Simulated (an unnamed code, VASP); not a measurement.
## GaN in VASP and in the unnamed code

The input POSCAR:

```
GaN
1.0
    3.2594996520      0.0000000000      0.0000000000
   -1.6297498260      2.8228095022      0.0000000000
    0.0000000000      0.0000000000      4.9077000000
Ga N
2 2
Direct
    0.3333333333      0.6666666667      0.0000000000
    0.6666666667      0.3333333333      0.5000000000
    0.3333333333      0.6666666667      0.3750000000
    0.6666666667      0.3333333333      0.8750000000
```

INCAR.step1

```
PREC = Accurate
ENCUT = 520
ISMEAR = 0
SIGMA = 0.05
LREAL = F
LASPH = T
NELM = 80
NBANDS = 26
GGA = PE
ALGO = Normal
EDIFF = 1E-4
LWAVE = T
LCHARG = F
```

INCAR.step2

```
PREC = Accurate
ENCUT = 520
EDIFF = 1E-6
ISMEAR = 0
SIGMA = 0.05
LREAL = F
LASPH = T
NELM = 80
ALGO = Normal
ISIF = 2
LWAVE = F
LCHARG = F
METAGGA = R2SCAN
LMIXTAU = T
NBANDS = 26
ISTART = 1
```

The input KPOINTS:

```
regular mesh
0
Gamma
  12 12 6
```

Input for the unnamed code:

```yaml
crystal:
  lattice:
    - [3.259499652, 0.0, 0.0]
    - [-1.629749826, 2.8228095022, 0.0]
    - [0.0, 0.0, 4.9077]
  atoms:
    - { symbol: Ga, position: [0.3333333333, 0.6666666667, 0.0] }
    - { symbol: Ga, position: [0.6666666667, 0.3333333333, 0.5] }
    - { symbol: "N", position: [0.3333333333, 0.6666666667, 0.375] }
    - { symbol: "N", position: [0.6666666667, 0.3333333333, 0.875] }
basis:
  ecutwfc: 500
kpoints:
  mp_grid: { grid: [12, 12, 6] }
hamiltonian:
  xc: r2scan
scf:
  occupations: { method: gaussian, width: 0.05 }
output:
  forces: true
  stress: true
  eigenvalues: true
```

Change from the starting cell: strain +0.025 along x and y, -0.050 along z, atoms carried along.

Alike in both runs: task single point; functional r2SCAN; k mesh 12 × 12 × 6; occupations gaussian, width 0.05 eV; no spin polarisation.

|  | VASP | unnamed code |
| --- | --- | --- |
| version | VASP 6.6.1 | unnamed code |
| potentials or method | VASP PAW PBE potentials, release 64 (Ga_d, N) | scalar-relativistic, plane waves, PAW |
| plane-wave cutoff (eV) | 520 | 500 |
| valence electrons in the cell | 36 | 36 |

VASP gave:

- gap on the k mesh at the Fermi level (eV): 2.35
- least direct gap on the mesh (eV): 2.35
- pressure (GPa): 4.7
- traceless stress, the component that is largest in VASP (GPa): 24.27
- rms of the force components (eV/Å): 0.788

Problem. Which values does the unnamed code return?

Solution. gap on the k mesh at the Fermi level (eV): 2.36; least direct gap on the mesh (eV): 2.36; pressure (GPa): 3.6; traceless stress, the component that is largest in VASP (GPa): 23.86; rms of the force components (eV/Å): 0.770.

VASP's potentials were made for PBE, not for r2SCAN. Atom by atom the forces differ by 0.017 eV/Å (rms over components).

How long it took:

|  | VASP | unnamed code |
| --- | --- | --- |
| wall time | not given | 33 s |
| run on | 1 core | 1 thread |
| processor | Intel Xeon 6975P-C (Granite Rapids) | Intel Xeon at 2.5 GHz (Skylake/Cascade Lake) |
| launch command | `mpirun -np 1 vasp_std > vasp.out` | `dft run input.yaml --threads 1 --pin off --max-ram 2560MiB --backend cpu --events-out ev --progress --plain --runs-dir out` |

Each time is that of a single run on a shared host, so it is rough. A run may also have computed things that aren't shown. The unnamed code was a development build. These times show the scale of the cost.
